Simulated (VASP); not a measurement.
TiO3: single point with LDA

Crystal: TiO3.

```
O Ti
1.0
     3.75414    0.00336   -0.00169
     0.00336    3.76633    0.00337
    -0.00169    0.00337    3.75067
O Ti
3 1
Direct
  0.50835 0.48111 0.00556
  0.97977 0.51987 0.50249
  0.49249 0.99930 0.50175
  0.00397 0.01008 0.98560
```

```
Program                 : VASP 6.6.1
Task                    : single point
Functional              : LDA
Potentials or basis     : VASP PAW LDA potentials, release 64 (O, Ti_sv)
Cutoff                  : 520 eV
k mesh                  : 5 × 5 × 5, shifted
Occupations             : fermi-dirac, width 0.1 eV
Spin                    : collinear spin
Starting moments        : [0.0, 0.0, 0.0, 1.0] μB
Dipole correction       : no
k mesh for the DOS      : 8 × 8 × 8
Occupations for the DOS : tetrahedron
Further INCAR settings  : ALGO = Normal; EDIFF = 1e-06; NBANDS = 27
```

| Item | Value |
| --- | --- |
| Net moment | 0.00 μB per cell |
| Valence electrons inside the program's atomic spheres | O 4.67; Ti 9.56 |

Levels at points of the mesh, in eV from the Fermi level:
Spin up:
```tsv
k point	band 11	band 12	band 13	band 14	band 15	band 16	band 17	band 18	band 19	band 20
(0.00, 0.00, 0.00)	-1.13	-1.09	-1.05	-0.11	-0.04	0.12	0.15	0.27	0.47	0.54
(0.50, 0.00, 0.00)	-2.61	-1.69	-1.64	-1.20	-0.27	-0.23	0.48	0.53	1.45	1.63
(0.00, 0.50, 0.00)	-2.56	-1.73	-1.72	-1.23	-0.24	-0.22	0.49	0.52	1.45	1.65
(0.50, 0.50, 0.00)	-2.45	-2.07	-2.05	-1.07	-0.50	0.38	0.72	0.81	1.36	1.66
(0.00, 0.00, 0.50)	-2.66	-1.72	-1.58	-1.22	-0.28	-0.22	0.51	0.54	1.47	1.66
(0.50, 0.00, 0.50)	-2.44	-2.09	-2.05	-1.15	-0.48	0.41	0.71	0.81	1.35	1.67
(0.00, 0.50, 0.50)	-2.50	-2.03	-1.97	-1.09	-0.48	0.38	0.72	0.82	1.34	1.67
(0.50, 0.50, 0.50)	-3.75	-0.05	-0.03	0.02	0.31	0.39	0.51	0.56	0.63	0.74
```
Spin down:
```csv
k point,band 12,band 13,band 14,band 15,band 16,band 17,band 18,band 19
"(0.00, 0.00, 0.00)",-1.09,-1.05,-0.11,-0.04,0.12,0.15,0.27,0.47
"(0.50, 0.00, 0.00)",-1.69,-1.64,-1.20,-0.27,-0.23,0.48,0.53,1.45
"(0.00, 0.50, 0.00)",-1.73,-1.72,-1.23,-0.24,-0.23,0.48,0.52,1.45
"(0.50, 0.50, 0.00)",-2.07,-2.05,-1.08,-0.50,0.38,0.72,0.81,1.36
"(0.00, 0.00, 0.50)",-1.72,-1.58,-1.22,-0.28,-0.22,0.51,0.54,1.47
"(0.50, 0.00, 0.50)",-2.08,-2.05,-1.15,-0.48,0.41,0.71,0.81,1.35
"(0.00, 0.50, 0.50)",-2.03,-1.97,-1.09,-0.48,0.38,0.72,0.82,1.34
"(0.50, 0.50, 0.50)",-0.05,-0.03,0.02,0.31,0.39,0.51,0.56,0.63
```

It took 14 min on 1 thread of Oxide Virtual Turin-like Processor (shared host), peak memory 0.51 GiB.

Caveat: semilocal functionals often make such compounds metallic where correlation or magnetic order opens a gap, which also shifts bond lengths.
